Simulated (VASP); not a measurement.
# Zn12F (a cell with a defect) in VASP: relaxation of the atoms with PBE

Aim: the relaxation of the atoms of Zn12F (a cell with a defect) with PBE.

All numbers are computed with VASP 6.6.1; they aren't measurements. Logs are shortened: lines on timing, memory, paths and dates and some standing lists are left out, and cuts for length are marked.

**1. The cell of the first run**

The cell holds a defect, 13 atoms: a = 5.320 Å, b = 7.980 Å, c = 4.937 Å, α = 90.00°, β = 90.00°, γ = 120.00°.

**2. Relaxation of the atoms, PBE**

INCAR

```
SYSTEM = Zn12F
PREC = Accurate
ENCUT = 520
EDIFF = 1E-6
ISMEAR = -1
SIGMA = 0.1
LREAL = .FALSE.
LASPH = .TRUE.
NELM = 80
ALGO = Normal
ISIF = 2
LWAVE = .FALSE.
LCHARG = .FALSE.
GGA = PE
IBRION = 2
NSW = 45
EDIFFG = -0.08
LUSENCCL = .FALSE.
```

KPOINTS

```
Automatic mesh
0
G
  2 2 2
  0 0 0
```

POSCAR

```
Zn12F
1.0
    5.3200000000      0.0000000000      0.0000000000
   -3.9900000000      6.9108830000      0.0000000000
    0.0000000000      0.0000000000      4.9369600000
Zn F
12 1
Direct
    0.0000000000      0.0000000000      0.0000000000
    0.1666667000      0.2222222000      0.5000000000
    0.0000000000      0.3333333000      0.0000000000
    0.1666667000      0.5555556000      0.5000000000
    0.0000000000      0.6666667000      0.0000000000
    0.1666667000      0.8888889000      0.5000000000
    0.5000000000      0.0000000000      0.0000000000
    0.6666667000      0.2222222000      0.5000000000
    0.5000000000      0.3333333000      0.0000000000
    0.6666667000      0.5555556000      0.5000000000
    0.5000000000      0.6666667000      0.0000000000
    0.6666667000      0.8888889000      0.5000000000
    0.3346095000      0.4428845000      0.2460660000
```

Potentials or basis: VASP PAW PBE potentials, release 64 (Zn, F).

Started as:

```sh
$ cat potpaw_PBE.64/Zn/POTCAR potpaw_PBE.64/F/POTCAR > POTCAR
$ mpirun -np 1 vasp_std > vasp.out
```

OUTCAR:

```text
SYSTEM = Zn12F
   PREC = Accurate
   ENCUT = 520
   EDIFF = 1E-6
   ISMEAR = -1
   LREAL = .FALSE.
   LASPH = .TRUE.
   NELM = 80
   ISIF = 2
   GGA = PE
   IBRION = 2
   NSW = 45
   EDIFFG = -0.08

 ion  position               nearest neighbor table
   1  0.000  0.000  0.000-   3 2.66   5 2.66   9 2.66  11 2.66   7 2.66   7 2.66  12 2.91  12 2.91
                             2 2.91   2 2.91   6 2.91   6 2.91
   2  0.167  0.222  0.500-  13 1.97   6 2.66  12 2.66   8 2.66   8 2.66  10 2.66   4 2.66   9 2.91
                             9 2.91   1 2.91   1 2.91   3 2.91   3 2.91
   3  0.000  0.333  0.000-  13 1.96   1 2.66   7 2.66   9 2.66   9 2.66  11 2.66   5 2.66   8 2.91
                             8 2.91   2 2.91   2 2.91   4 2.91   4 2.91
   4  0.167  0.556  0.500-  13 2.00   6 2.66  12 2.66  10 2.66  10 2.66   8 2.66   2 2.66  11 2.91
                            11 2.91   5 2.91   5 2.91   3 2.91   3 2.91
   5  0.000  0.667  0.000-   1 2.66   7 2.66  11 2.66  11 2.66   9 2.66   3 2.66  10 2.91  10 2.91
                             6 2.91   6 2.91   4 2.91   4 2.91
   6  0.167  0.889  0.500-   2 2.66   4 2.66   8 2.66  10 2.66  12 2.66  12 2.66   7 2.91   7 2.91
                             5 2.91   5 2.91   1 2.91   1 2.91
   7  0.500  0.000  0.000-   9 2.66  11 2.66   3 2.66   5 2.66   1 2.66   1 2.66   6 2.91   6 2.91
                             8 2.91   8 2.91  12 2.91  12 2.91
   8  0.667  0.222  0.500-  12 2.66   6 2.66   2 2.66   2 2.66   4 2.66  10 2.66   3 2.91   3 2.91
                             7 2.91   7 2.91   9 2.91   9 2.91
   9  0.500  0.333  0.000-  13 1.95   7 2.66   1 2.66   3 2.66   3 2.66   5 2.66  11 2.66   2 2.91
                             2 2.91   8 2.91   8 2.91  10 2.91  10 2.91
  10  0.667  0.556  0.500-  13 1.98  12 2.66   6 2.66   4 2.66   4 2.66   2 2.66   8 2.66   5 2.91
                             5 2.91  11 2.91  11 2.91   9 2.91   9 2.91
  11  0.500  0.667  0.000-  13 1.97   7 2.66   1 2.66   5 2.66   5 2.66   3 2.66   9 2.66   4 2.91
                             4 2.91  12 2.91  12 2.91  10 2.91  10 2.91
  12  0.667  0.889  0.500-   8 2.66  10 2.66   2 2.66   4 2.66   6 2.66   6 2.66   1 2.91   1 2.91
                            11 2.91  11 2.91   7 2.91   7 2.91
  13  0.335  0.443  0.246-   9 1.95   3 1.96  11 1.97   2 1.97  10 1.98   4 2.00

  LATTYP: Found a simple monoclinic cell.
 ALAT       =     5.3200000000
 B/A-ratio  =     0.9280000000
 C/A-ratio  =     1.3228757068
 COS(beta)  =    -0.1889822292

  Lattice vectors:

 A1 = (   5.3200000000,   0.0000000000,   0.0000000000)
 A2 = (   0.0000000000,   0.0000000000,   4.9369600000)
 A3 = (  -1.3300000000,  -6.9108830000,   0.0000000000)

Analysis of symmetry for initial positions (statically):
=====================================================================
 Subroutine PRICEL returns:
 Original cell was already a primitive cell.

 Routine SETGRP: Setting up the symmetry group for a
 simple monoclinic supercell.

 Subroutine GETGRP returns: Found  1 space group operations
 (whereof  1 operations were pure point group operations)
[... 151 lines left out ...]
   LRPA    =     F    only Hartree local field effects (RPA)
 conjugate gradient relaxation of ions
 non-spin polarized calculation
  energy-cutoff  :      520.00
  volume of cell :      181.51
 maximum number of plane-waves:      4912
 NGX is ok and might be reduce to    40

--------------------------------------- Ionic step        1  -------------------------------------------

 number of electron     151.0000014 magnetization

 Free energy of the ion-electron system (eV)
  ---------------------------------------------------
  ext. energy  EPLUGINS =         0.00000000
  ---------------------------------------------------
  free energy    TOTEN  =       -14.13290349 eV

  energy without entropy =      -14.02242954  energy(sigma->0) =      -14.07766651

------------------------ aborting loop because EDIFF is reached ----------------------------------------

  FORCE on cell =-STRESS in cart. coord.  units (eV):
  Direction    XX          YY          ZZ          XY          YZ          ZX
  --------------------------------------------------------------------------------------
  -------------------------------------------------------------------------------------
  Total       12.9530814     10.5770248     20.5762768      2.4745380      0.1550012      0.2598084
  in kB      114.3349210     93.3618231    181.6237314     21.8423785      1.3681728      2.2932897
  external PRESSURE =     129.7734918 kB  Pullay stress =       0.0000000 kB
[... 122 lines left out ...]
  FREE ENERGIE OF THE ION-ELECTRON SYSTEM (eV)
  ---------------------------------------------------
  free  energy   TOTEN  =       -16.4563341999 eV

  energy  without entropy=      -16.3881446676  energy(sigma->0) =      -16.42223943

[... ionic steps 4 to 12 ...]

--------------------------------------- Ionic step       13  -------------------------------------------

 number of electron     150.9999997 magnetization

------------------------ aborting loop because EDIFF is reached ----------------------------------------
[... 89 lines left out ...]
--------------------------------------- Ionic step       15  -------------------------------------------

 number of electron     151.0000004 magnetization

 Free energy of the ion-electron system (eV)
  ---------------------------------------------------
  ext. energy  EPLUGINS =         0.00000000
  ---------------------------------------------------
  free energy    TOTEN  =       -16.89669987 eV

  energy without entropy =      -16.82989942  energy(sigma->0) =      -16.86329965

 E-fermi :   3.3248     XC(G=0): -11.7671

 val. band max:        3.3208275233   @ k =   0.5000   0.5000   0.0000
 cond. band min:       3.3677312049   @ k =   0.0000   0.5000   0.5000
 fundamental gap:      0.0469036816
 Fermi energy:         3.3248377550

 k-point     1 :       0.0000    0.0000    0.0000
  band No.  band energies     occupation
      1     -21.6925      2.00000
      2      -6.9737      2.00000
      3      -5.6692      2.00000
      4      -5.3520      2.00000
      5      -5.1117      2.00000
      6      -5.0865      2.00000
[... 709 lines left out ...]
     86       9.0877      0.00000
     87       9.1946      0.00000
 [bands above 87 left out]

------------------------ aborting loop because EDIFF is reached ----------------------------------------

  FORCE on cell =-STRESS in cart. coord.  units (eV):
  Direction    XX          YY          ZZ          XY          YZ          ZX
  --------------------------------------------------------------------------------------
  -------------------------------------------------------------------------------------
  Total        8.8130423      5.6948674     13.8053963      1.0908965      0.1597075      0.8055776
  in kB       77.7914120     50.2677470    121.8581779      9.6291808      1.4097146      7.1107134
  external PRESSURE =      83.3057790 kB  Pullay stress =       0.0000000 kB
[... 28 lines left out ...]
  FREE ENERGIE OF THE ION-ELECTRON SYSTEM (eV)
  ---------------------------------------------------
  free  energy   TOTEN  =       -16.8966998700 eV

  energy  without entropy=      -16.8298994235  energy(sigma->0) =      -16.86329965

 reached required accuracy - stopping structural energy minimisation
```

Run time: 16 min. Hardware: 1 × NVIDIA H100 80GB with 1 thread of AMD EPYC 7R13 (Zen 3), shared host; peak memory 1.4 GiB.

What came out:

* Free energy: -16.8967 eV
* Energy gained by relaxing: 212.6 meV/atom
* Ionic steps: 15
* Pressure after relaxing: 8.3 GPa
* Largest force after relaxing: 0.054 eV/Å
* Band gap on the k mesh: zero (an odd number of electrons rules out a gap without spin polarisation)

Forces in eV/Å, atoms in the order of the input:
```
Zn   0.019  0.011  0.049
Zn  -0.015  0.022 -0.033
Zn   0.013 -0.021  0.015
Zn   0.017  0.006  0.020
Zn   0.040  0.032 -0.008
Zn  -0.013 -0.004  0.017
Zn   0.011  0.003 -0.018
Zn  -0.038 -0.034  0.008
Zn  -0.016 -0.001 -0.019
Zn  -0.014  0.021 -0.019
Zn   0.011 -0.023  0.038
Zn  -0.014 -0.011 -0.051
F    0.001  0.000  0.000
```

The path:
| step | energy change (eV) | largest force (eV/Å) | pressure (GPa) |
| --- | --- | --- | --- |
| 1 | 0.0000 | 3.8491 | 12.98 |
| 2 | -2.2012 | 1.0800 | 9.24 |
| 3 | -2.3234 | 1.0807 | 9.43 |
| 4 | -2.3259 | 0.9949 | 9.38 |
| 5 | -2.5075 | 0.5467 | 8.94 |
| 6 | -2.6130 | 0.4003 | 8.88 |
| 7 | -2.6766 | 0.3036 | 8.66 |
| 8 | -2.7069 | 0.2690 | 8.68 |
| 9 | -2.7322 | 0.1512 | 8.48 |
| 10 | -2.7360 | 0.1483 | 8.43 |
| 11 | -2.7451 | 0.1300 | 8.35 |
| 12 | -2.7497 | 0.1205 | 8.28 |
| 13 | -2.7568 | 0.0809 | 8.25 |
| 14 | -2.7601 | 0.0961 | 8.27 |
| 15 | -2.7638 | 0.0538 | 8.33 |

Final structure:
```xyz
13
Lattice="5.3200 0.0000 0.0000 -3.9900 6.9109 0.0000 0.0000 0.0000 4.9370" Properties=species:S:1:pos:R:3 pbc="T T T"
Zn   -3.9802    6.9084    0.1608
Zn   -0.0271    1.3150    2.7792
Zn    3.8909    2.2005    4.7403
Zn   -1.4400    3.8970    2.7918
Zn    2.6547    4.6082    0.1858
Zn   -2.6245    6.1639    2.5154
Zn   -1.3632    6.8903    4.8855
Zn    2.6670    1.5350    2.2793
Zn    1.4419    2.2417    4.6063
Zn    1.4309    3.9463    2.6672
Zn    0.0244    4.8250    4.6234
Zn   -0.0108    6.1426    2.3054
F     0.0090    3.0666    1.2332
```

Levels at points of the mesh, in eV from the Fermi level:
```tsv
k point	band 73	band 74	band 75	band 76	band 77	band 78	band 79	band 80
(0.00, 0.00, 0.00)	-1.65	-0.82	-0.21	0.68	0.70	1.11	1.15	1.99
(0.50, 0.00, 0.00)	-1.22	-0.78	-0.64	-0.47	0.25	0.65	1.20	1.57
(0.00, 0.50, 0.00)	-2.10	-1.29	-0.94	-0.58	0.88	0.91	2.01	2.32
(0.50, 0.50, 0.00)	-1.34	-0.81	0.00	0.41	1.28	1.33	1.69	2.65
(0.00, 0.00, 0.50)	-2.11	-1.83	-1.13	-1.04	0.95	1.25	2.19	2.59
(0.50, 0.00, 0.50)	-0.99	-0.68	0.22	0.37	1.56	2.00	2.95	3.31
(0.00, 0.50, 0.50)	-1.82	-1.41	-1.12	-1.07	0.04	0.69	1.28	1.71
(0.50, 0.50, 0.50)	-2.82	-2.30	-1.26	-0.65	3.92	3.98	4.57	4.68
```

Caveat: the k points lie up to 0.64 Å⁻¹ apart, too coarse for converged energies and pressures of a metal; the relaxation stopped at a loose force limit of 0.08 eV/Å, so its end isn't a converged minimum.

The gap in the log of VASP goes by the Fermi energy; the results here count the filled bands.